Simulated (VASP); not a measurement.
# BC2 (I4/mcm) in VASP: single point with PBE

Aim: the single point of BC2 with PBE.

All numbers are computed with VASP 6.6.1; they aren't measurements. Logs are shortened: lines on timing, memory, paths and dates and some standing lists are left out, and cuts for length are marked.

## (1) The cell of the first run

The structure is tetragonal, space group I4/mcm (No. 140). The conventional cell has a = 3.858 Å, b = 3.858 Å, c = 4.971 Å, α = 90.00°, β = 90.00°, γ = 90.00°. Within 2.6 Å of B (site symmetry 422) lie 8 C at 1.95 Å and 2 B at 2.49 Å. C (site symmetry m2m) has 1 C at 1.45 Å and 4 B at 1.95 Å within 2.0 Å.

## (2) Single point, PBE, collinear spin

Contents of INCAR:

```
PREC = Accurate
ENCUT = 520
EDIFF = 1E-7
ISMEAR = 0
SIGMA = 0.1
LREAL = F
LASPH = T
NELM = 150
ALGO = Normal
ISIF = 2
LWAVE = F
LCHARG = F
ISPIN = 2
MAGMOM = 0.2 0.2 0.2 0.2 0.2 0.2
LORBIT = 11
GGA = PE
NBANDS = 24
```

Contents of KPOINTS:

```
Automatic mesh
0
Gamma
  14 14 14
```

Contents of POSCAR:

```
BC2
1.0
   -1.9291600169      1.9291600169      2.4854953361
    1.9291600169     -1.9291600169      2.4854953361
    1.9291600169      1.9291600169     -2.4854953361
B C
2 4
Direct
    0.2500000000      0.2500000000      0.0000000000
    0.7500000000      0.7500000000      0.0000000000
    0.6331610057      0.1331610057      0.7663220115
    0.1331610057      0.3668389943      0.5000000000
    0.3668389943      0.8668389943      0.2336779885
    0.8668389943      0.6331610057      0.5000000000
```

Potentials or basis: VASP PAW PBE potentials, release 64 (B, C).

Command:

```sh
$ cat potpaw_PBE.64/B/POTCAR potpaw_PBE.64/C/POTCAR > POTCAR
$ mpirun -np 1 vasp_std > vasp.out
```

OUTCAR:

```text
PREC = Accurate
   ENCUT = 520
   EDIFF = 1E-7
   ISMEAR = 0
   LREAL = F
   LASPH = T
   NELM = 150
   ISIF = 2
   ISPIN = 2
   LORBIT = 11
   GGA = PE

 ion  position               nearest neighbor table
   1  0.250  0.250  0.000-   3 1.95   5 1.95   4 1.95   4 1.95   6 1.95   6 1.95   5 1.95   3 1.95

   2  0.750  0.750  0.000-   3 1.95   5 1.95   6 1.95   6 1.95   4 1.95   4 1.95   3 1.95   5 1.95

   3  0.633  0.133  0.766-   5 1.45   2 1.95   1 1.95   2 1.95   1 1.95
   4  0.133  0.367  0.500-   6 1.45   1 1.95   1 1.95   2 1.95   2 1.95
   5  0.367  0.867  0.234-   3 1.45   1 1.95   2 1.95   1 1.95   2 1.95
   6  0.867  0.633  0.500-   4 1.45   2 1.95   2 1.95   1 1.95   1 1.95

  LATTYP: Found a body centered tetragonal cell.
 ALAT       =     3.8583200338
 C/A-ratio  =     1.2883821530

  Lattice vectors:

 A1 = (  -1.9291600169,   1.9291600169,   2.4854953361)
 A2 = (   1.9291600169,  -1.9291600169,   2.4854953361)
 A3 = (   1.9291600169,   1.9291600169,  -2.4854953361)

Analysis of symmetry for initial positions (statically):
=====================================================================
 Subroutine PRICEL returns:
 Original cell was already a primitive cell.

 Routine SETGRP: Setting up the symmetry group for a
 body centered tetragonal supercell.

 Subroutine GETGRP returns: Found 16 space group operations
 (whereof  8 operations were pure point group operations)
 out of a pool of 16 trial point group operations.

The static configuration has the point symmetry C_4h.
 The point group associated with its full space group is D_4h.

Analysis of symmetry for dynamics (positions and initial velocities):
=====================================================================
 Subroutine PRICEL returns:
 Original cell was already a primitive cell.

 Routine SETGRP: Setting up the symmetry group for a
 body centered tetragonal supercell.

 Subroutine GETGRP returns: Found 16 space group operations
 (whereof  8 operations were pure point group operations)
 out of a pool of 16 trial point group operations.

The dynamic configuration has the point symmetry C_4h.
 The point group associated with its full space group is D_4h.

Analysis of structural, dynamic, and magnetic symmetry:
=====================================================================
 Subroutine PRICEL returns:
 Original cell was already a primitive cell.

 Routine SETGRP: Setting up the symmetry group for a
 body centered tetragonal supercell.

 Subroutine GETGRP returns: Found 16 space group operations
 (whereof  8 operations were pure point group operations)
 out of a pool of 16 trial point group operations.

[... 150 lines left out ...]

 Free energy of the ion-electron system (eV)
  ---------------------------------------------------
  ext. energy  EPLUGINS =         0.00000000
  ---------------------------------------------------
  free energy    TOTEN  =       -36.17863445 eV

  energy without entropy =      -36.17047243  energy(sigma->0) =      -36.17455344

 E-fermi :   8.8292     XC(G=0): -13.1111

 val. band max:        8.8261037268   @ k =  -0.3571   0.5000   0.2143
 cond. band min:       8.8309842755   @ k =  -0.0714   0.1429   0.0714
 fundamental gap:      0.0048805488
 Fermi energy:         8.8292222849

 spin component 1

 k-point     1 :       0.0000    0.0000    0.0000
  band No.  band energies     occupation
      1     -10.8954      1.00000
      2      -2.9734      1.00000
      3       1.1777      1.00000
      4       1.2064      1.00000
      5       1.2064      1.00000
      6       3.3443      1.00000
[... 613 lines left out ...]
     22      22.0248      0.00000
     23      22.4187      0.00000

 [... further k-points ...]

 spin component 2

 k-point     1 :       0.0000    0.0000    0.0000
  band No.  band energies     occupation
      1     -10.8955      1.00000
      2      -2.9734      1.00000
      3       1.1777      1.00000
      4       1.2064      1.00000
      5       1.2064      1.00000
      6       3.3443      1.00000
[... 613 lines left out ...]
     22      22.0248      0.00000
     23      22.4187      0.00000

 [... further k-points ...]

 [bands above 23 left out]

------------------------ aborting loop because EDIFF is reached ----------------------------------------

  FORCE on cell =-STRESS in cart. coord.  units (eV):
  Direction    XX          YY          ZZ          XY          YZ          ZX
  --------------------------------------------------------------------------------------
  -------------------------------------------------------------------------------------
  Total        0.0910256      0.0910256      0.0280991      0.0000000     -0.0000000      0.0000000
  in kB        3.9415268      3.9415268      1.2167293      0.0000000     -0.0000000      0.0000000
  external PRESSURE =       3.0332610 kB  Pullay stress =       0.0000000 kB

 VOLUME and BASIS-vectors are now :
 -----------------------------------------------------------------------------
  energy-cutoff  :      520.00
  volume of cell :       37.00
      direct lattice vectors                 reciprocal lattice vectors
    -1.929160017  1.929160017  2.485495336     0.000000000  0.259180159  0.201167145
     1.929160017 -1.929160017  2.485495336     0.259180159  0.000000000  0.201167145
     1.929160017  1.929160017 -2.485495336     0.259180159  0.259180159  0.000000000

 POSITION                                       TOTAL-FORCE (eV/Angst)
 -----------------------------------------------------------------------------------
      0.00000      0.00000      1.24275        -0.000000     -0.000000     -0.000000
      0.00000      0.00000      3.72824        -0.000000     -0.000000     -0.000000
      0.51378      2.44294     -0.00000         0.032134      0.032134     -0.000000
      1.41538      0.51378      0.00000        -0.032134      0.032134     -0.000000
      1.41538     -0.51378      2.48550        -0.032134     -0.032134      0.000000
      0.51378      1.41538      2.48550         0.032134     -0.032134     -0.000000
 -----------------------------------------------------------------------------------
    total drift:                                0.000000      0.000000     -0.000000

  FREE ENERGIE OF THE ION-ELECTRON SYSTEM (eV)
  ---------------------------------------------------
  free  energy   TOTEN  =       -36.1786344512 eV

  energy  without entropy=      -36.1704724302  energy(sigma->0) =      -36.17455344

 total charge

# of ion       s       p       d       tot
------------------------------------------
    1        0.646   0.992   0.000   1.638
    2        0.646   0.992   0.000   1.638
    3        0.905   1.451   0.000   2.356
    4        0.905   1.451   0.000   2.356
    5        0.905   1.451   0.000   2.356
    6        0.905   1.451   0.000   2.356
--------------------------------------------------
tot          4.911   7.789   0.000  12.701

 magnetization (x)

# of ion       s       p       d       tot
------------------------------------------
    1        0.000   0.000   0.000   0.000
    2        0.000   0.000   0.000   0.000
    3       -0.000  -0.000   0.000  -0.000
    4       -0.000  -0.000   0.000  -0.000
    5       -0.000  -0.000   0.000  -0.000
    6       -0.000  -0.000   0.000  -0.000
--------------------------------------------------
tot         -0.000  -0.000   0.000  -0.000
```

Wall time 11 min (1 thread of Intel Xeon 8259CL, shared host); peak memory 0.39 GiB.

Results:

```yaml
Free_energy: -36.1786 eV
Pressure: 0.3 GPa
Largest_force: 0.045 eV/Å
Band_gap_on_the_k_mesh: zero (filled and empty bands overlap)
Net_moment: 0.00 μB per cell
Valence_electrons_inside_the_program's_atomic_spheres: B 1.64; C 2.36
```

Forces in eV/Å, atoms in the order of the input:
```
B    0.000  0.000  0.000
B    0.000  0.000  0.000
C    0.032  0.032  0.000
C   -0.032  0.032  0.000
C   -0.032 -0.032  0.000
C    0.032 -0.032  0.000
```

Stress tensor (GPa, compression positive):
```
0.39 0.00 0.00
0.00 0.39 0.00
0.00 0.00 0.12
```
